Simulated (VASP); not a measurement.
# GaP (Imm2) in VASP: single point with PBEsol

Aim: the single point of GaP with PBEsol.

All numbers are computed with VASP 6.6.1; they aren't measurements. Logs are shortened: lines on timing, memory, paths and dates and some standing lists are left out, and cuts for length are marked.

## (1) The cell of the first run

The structure is orthorhombic, space group Imm2 (No. 44). The conventional cell has a = 3.826 Å, b = 3.884 Å, c = 5.493 Å, α = 90.00°, β = 90.00°, γ = 90.00°. Within 3.1 Å of Ga (site symmetry mm2) lie 4 P at 2.36 to 2.37 Å. P (site symmetry mm2) has 4 Ga at 2.36 to 2.37 Å within 3.1 Å.

## (2) Single point, PBEsol

Contents of INCAR:

```
ALGO = Normal
EDIFF = 1E-6
ENCUT = 500
GGA = PS
GGA_COMPAT = F
ISIF = 2
ISMEAR = 0
LASPH = T
LCHARG = F
LREAL = F
LWAVE = F
NBANDS = 16
NELM = 120
PREC = Accurate
SIGMA = 0.01
```

Contents of KPOINTS:

```
k-points
0
Gamma
  4 4 4
```

Contents of POSCAR:

```
GaP
1.0
   -0.0205806966      2.7258364080      2.7464171046
    2.7258364080     -0.0205806966      2.7464171046
    2.7052557114      2.7052557114      0.0000000000
Ga P
1 1
Direct
   -0.0010092283     -0.0010092283      0.0010092283
    0.2510092283      0.2510092283      0.2489907717
```

Potentials or basis: VASP PAW PBE potentials, release 64 (Ga_d, P).

The run is started by

```sh
> cat potpaw_PBE.64/Ga_d/POTCAR potpaw_PBE.64/P/POTCAR > POTCAR
> mpirun -np 1 vasp_std > vasp.out
```

OUTCAR:

```text
EDIFF = 1E-6
   ENCUT = 500
   GGA = PS
   ISIF = 2
   ISMEAR = 0
   LASPH = T
   LREAL = F
   NELM = 120
   PREC = Accurate

 ion  position               nearest neighbor table
   1  0.999  0.999  0.001-   2 2.36   2 2.36   2 2.37   2 2.37
   2  0.251  0.251  0.249-   1 2.36   1 2.36   1 2.37   1 2.37

  LATTYP: Found a body centered orthorhombic cell.
 ALAT       =     3.8258093167
 B/A-ratio  =     1.0152153429
 C/A-ratio  =     1.4357313066

  Lattice vectors:

 A1 = (   0.0205806966,  -2.7258364080,  -2.7464171046)
 A2 = (  -0.0205806966,   2.7258364080,  -2.7464171046)
 A3 = (   2.7258364080,  -0.0205806966,   2.7464171046)

Analysis of symmetry for initial positions (statically):
=====================================================================
 Subroutine PRICEL returns:
 Original cell was already a primitive cell.

 Routine SETGRP: Setting up the symmetry group for a
 body centered orthorhombic supercell.

 Subroutine GETGRP returns: Found  4 space group operations
 (whereof  4 operations were pure point group operations)
 out of a pool of  8 trial point group operations.

The static configuration has the point symmetry C_2v.

Analysis of symmetry for dynamics (positions and initial velocities):
=====================================================================
 Subroutine PRICEL returns:
 Original cell was already a primitive cell.

 Routine SETGRP: Setting up the symmetry group for a
 body centered orthorhombic supercell.

 Subroutine GETGRP returns: Found  4 space group operations
 (whereof  4 operations were pure point group operations)
 out of a pool of  8 trial point group operations.

The dynamic configuration has the point symmetry C_2v.

 Subroutine INISYM returns: Found  4 space group operations
 (whereof  4 operations are pure point group operations),
 and found     1 'primitive' translations

----------------------------------------------------------------------------------------

                                     Primitive cell

  volume of cell :      40.8104

  direct lattice vectors                    reciprocal lattice vectors
    -0.020580697  2.725836408  2.746417105    -0.182055376  0.182055376  0.182055376
     2.725836408 -0.020580697  2.746417105     0.182055376 -0.182055376  0.182055376
     2.705255711  2.705255711  0.000000000     0.184825411  0.184825411 -0.182055376

  length of vectors
     3.869549664  3.869549664  3.825809317     0.315329162  0.315329162  0.318535752

  position of ions in fractional coordinates (direct lattice)
     0.998990772  0.998990772  0.001009228
     0.251009228  0.251009228  0.248990772

  ion indices of the primitive-cell ions
   primitive index   ion index
                 1           1
                 2           2

----------------------------------------------------------------------------------------

 KPOINTS: k-points

Automatic generation of k-mesh.
 Grid dimensions read from file:
 generate k-points for:    4    4    4

 Generating k-lattice:

  Cartesian coordinates                     Fractional coordinates (reciprocal lattice)
    -0.045513844  0.045513844  0.045513844     0.250000000  0.000000000  0.000000000
     0.045513844 -0.045513844  0.045513844     0.000000000  0.250000000  0.000000000
     0.046206353  0.046206353 -0.045513844     0.000000000  0.000000000  0.250000000

  Length of vectors
     0.078832290  0.078832290  0.079633938

  Shift w.r.t. Gamma in fractional coordinates (k-lattice)
     0.000000000  0.000000000  0.000000000

 Subroutine IBZKPT returns following result:
 ===========================================

 Found     18 irreducible k-points:

 Following reciprocal coordinates:
            Coordinates               Weight
  0.000000  0.000000  0.000000      1.000000
  0.250000 -0.000000  0.000000      4.000000
  0.500000 -0.000000  0.000000      2.000000
  0.250000  0.250000  0.000000      2.000000
  0.500000  0.250000  0.000000      4.000000
 -0.250000  0.250000  0.000000      2.000000
[... 10 lines left out ...]
  0.250000  0.250000  0.500000      2.000000
 -0.250000  0.250000  0.500000      2.000000
   k-points           NKPTS =     18   k-points in BZ     NKDIM =     18   number of bands    NBANDS=     16
   number of dos      NEDOS =    301   number of ions     NIONS =      2
   total plane-waves  NPLWV =  21952
   dimension x,y,z NGX =    28 NGY =   28 NGZ =   28
   dimension x,y,z NGXF=    56 NGYF=   56 NGZF=   56
   ions per type =               1   1
   NGX,Y,Z   is equivalent  to a cutoff of  12.03, 12.03, 12.17 a.u.
   NGXF,Y,Z  is equivalent  to a cutoff of  24.06, 24.06, 24.33 a.u.
 SYSTEM =  unknown system
   PREC   = accura    normal or accurate (medium, high low for compatibility)
   ISTART =      0    job   : 0-new  1-cont  2-samecut
   ICHARG =      2    charge: 1-file 2-atom 10-const
   ISPIN  =      1    spin polarized calculation?
   LNONCOLLINEAR =      F non collinear calculations
   LSORBIT =      F    spin-orbit coupling
   LASPH  =      T    aspherical Exc in radial PAW
   ENCUT  =  500.0 eV  36.75 Ry    6.06 a.u.   7.06  7.06  6.98*2*pi/ulx,y,z
   NELM   =    120;   NELMIN=  2; NELMDL= -5     # of ELM steps
   EDIFF  = 0.1E-05   stopping-criterion for ELM
   LREAL  =      F    real-space projection
   EDIFFG = 0.1E-04   stopping-criterion for IOM
   NSW    =      0    number of steps for IOM
   IBRION =     -1    ionic relax: 0-MD 1-quasi-New 2-CG
   NFREE  =      0    steps in history (QN), initial steepest desc. (CG)
   ISIF   =      2    stress and relaxation
   ISYM   =      2    0-nonsym 1-usesym 2-fastsym
   POTIM  = 0.5000    time-step for ionic-motion
   TEBEG  =    0.0;   TEEND  =   0.0 temperature during run
   PSTRESS=    0.0 pullay stress
   NELECT =      18.0000    total number of electrons
   NUPDOWN=      -1.0000    fix difference up-down
   EMIN   =  10.00;   EMAX   =-10.00  energy-range for DOS
   EFERMI =   0.00;   METHOD = LEGACY
   ISMEAR =     0;   SIGMA  =   0.01  broadening in eV -4-tet -1-fermi 0-gaus
   EFERMI_NEDOS =   21; number of points for ismear=-14 and -15
   IALGO  =     38    algorithm
   IMIX   =      4    mixing-type and parameters
     AMIX     =   0.40;   BMIX     =  1.00
     AMIX_MAG =   1.60;   BMIX_MAG =  1.00
  volume/ion in A,a.u.               =      20.41       137.70
  Fermi-wavevector in a.u.,A,eV,Ry     =   1.246164  2.354909 21.128826  1.552925
  Thomas-Fermi vector in A             =   2.380354
   LORBIT       =      0    0 simple, 1 ext, 2 COOP (PROOUT), +10 PAW based schemes
   GGA     = PS    functional components
   LHFCALC =     F    Hartree Fock is set to
   AEXX    =    0.0000 exact exchange contribution
   IVDW    =     0    specifies the selected vdW correction
   LEPSILON=     F    determine dielectric tensor
   LRPA    =     F    only Hartree local field effects (RPA)
 non-spin polarized calculation
 Gauss-broadening in eV      SIGMA  =   0.01
  energy-cutoff  :      500.00
  volume of cell :       40.81
 maximum number of plane-waves:      1048
   NGX = 15   NGY = 15   NGZ = 13

 number of electron      18.0000013 magnetization

 Free energy of the ion-electron system (eV)
  ---------------------------------------------------
  ext. energy  EPLUGINS =         0.00000000
  ---------------------------------------------------
  free energy    TOTEN  =        -9.76912049 eV

  energy without entropy =       -9.76912049  energy(sigma->0) =       -9.76912049

 E-fermi :   4.7262     XC(G=0):  -9.9656

 val. band max:        4.6090525486   @ k =   0.0000   0.0000   0.0000
 cond. band min:       5.9986576909   @ k =   0.0000   0.0000   0.5000
 fundamental gap:      1.3896051423
 Fermi energy:         4.7262087242

 k-point     1 :       0.0000    0.0000    0.0000
  band No.  band energies     occupation
      1     -10.0437      2.00000
      2     -10.0415      2.00000
      3     -10.0410      2.00000
      4      -9.9459      2.00000
      5      -9.9449      2.00000
      6      -7.9379      2.00000
[... 8 lines left out ...]
     15      14.1987      0.00000
     16      14.3405      0.00000

 k-point     2 :       0.2500   -0.0000    0.0000
  band No.  band energies     occupation
      1     -10.0824      2.00000
      2     -10.0287      2.00000
      3     -10.0276      2.00000
      4      -9.9446      2.00000
      5      -9.9438      2.00000
      6      -7.1743      2.00000
[... 8 lines left out ...]
     15      13.5182      0.00000
     16      14.2294      0.00000

 k-point     3 :       0.5000   -0.0000    0.0000
  band No.  band energies     occupation
      1     -10.1176      2.00000
      2     -10.0189      2.00000
      3     -10.0179      2.00000
      4      -9.9388      2.00000
      5      -9.9382      2.00000
      6      -5.9016      2.00000
[... 8 lines left out ...]
     15      16.0560      0.00000
     16      16.1966      0.00000

 k-point     4 :       0.2500    0.2500    0.0000
  band No.  band energies     occupation
      1     -10.1071      2.00000
      2     -10.0113      2.00000
      3     -10.0094      2.00000
      4      -9.9603      2.00000
      5      -9.9356      2.00000
      6      -6.9118      2.00000
[... 8 lines left out ...]
     15      15.2827      0.00000
     16      16.9263      0.00000
[... 210 lines left out ...]
 k-point    16 :       0.5000    0.0000    0.5000
  band No.  band energies     occupation
      1     -10.1551      2.00000
      2      -9.9816      2.00000
      3      -9.9785      2.00000
      4      -9.9780      2.00000
      5      -9.9234      2.00000
      6      -4.9487      2.00000
[... 8 lines left out ...]
     15      16.8956      0.00000
     16      17.4431      0.00000

 k-point    17 :       0.2500    0.2500    0.5000
  band No.  band energies     occupation
      1     -10.1164      2.00000
      2     -10.0147      2.00000
      3     -10.0075      2.00000
      4      -9.9487      2.00000
      5      -9.9414      2.00000
      6      -6.0203      2.00000
[... 8 lines left out ...]
     15      15.7055      0.00000
     16      17.8369      0.00000

 k-point    18 :      -0.2500    0.2500    0.5000
  band No.  band energies     occupation
      1     -10.1358      2.00000
      2     -10.0049      2.00000
      3      -9.9839      2.00000
      4      -9.9616      2.00000
      5      -9.9356      2.00000
      6      -4.8577      2.00000
[... 8 lines left out ...]
     15      16.4197      0.00000
     16      18.3033      0.00000

------------------------ aborting loop because EDIFF is reached ----------------------------------------

  FORCE on cell =-STRESS in cart. coord.  units (eV):
  Direction    XX          YY          ZZ          XY          YZ          ZX
  --------------------------------------------------------------------------------------
  -------------------------------------------------------------------------------------
  Total       -0.1755706     -0.1755706     -0.3251112      0.2519773      0.0000000     -0.0000000
  in kB       -6.8927271     -6.8927271    -12.7635401      9.8923786      0.0000000     -0.0000000
  external PRESSURE =      -8.8496648 kB  Pullay stress =       0.0000000 kB

 VOLUME and BASIS-vectors are now :
 -----------------------------------------------------------------------------
  energy-cutoff  :      500.00
  volume of cell :       40.81
      direct lattice vectors                 reciprocal lattice vectors
    -0.020580697  2.725836408  2.746417105    -0.182055376  0.182055376  0.182055376
     2.725836408 -0.020580697  2.746417105     0.182055376 -0.182055376  0.182055376
     2.705255711  2.705255711  0.000000000     0.184825411  0.184825411 -0.182055376

 POSITION                                       TOTAL-FORCE (eV/Angst)
 -----------------------------------------------------------------------------------
      2.70526      2.70526      5.48729         0.000000      0.000000      0.006595
      1.35263      1.35263      1.37875        -0.000000     -0.000000     -0.006595
 -----------------------------------------------------------------------------------
    total drift:                               -0.000000     -0.000000      0.000042

  FREE ENERGIE OF THE ION-ELECTRON SYSTEM (eV)
  ---------------------------------------------------
  free  energy   TOTEN  =        -9.7691204867 eV

  energy  without entropy=       -9.7691204867  energy(sigma->0) =       -9.76912049
```

Run time: 15 s. Hardware: 1 thread of Intel Xeon 8259CL, shared host; peak memory 0.15 GiB.

Results:

```yaml
Free_energy: -9.7691 eV
Pressure: -0.9 GPa
Largest_force: 0.007 eV/Å
Band_gap_on_the_k_mesh: 1.39 eV (least direct gap 1.59 eV)
```

Forces in eV/Å, atoms in the order of the input:
```
Ga   0.000  0.000  0.007
P    0.000  0.000 -0.007
```

Caveat: the k points lie up to 0.50 Å⁻¹ apart; the PAW data sets were made with another functional, which shifts forces and pressure a little. A k mesh can miss the band edges.
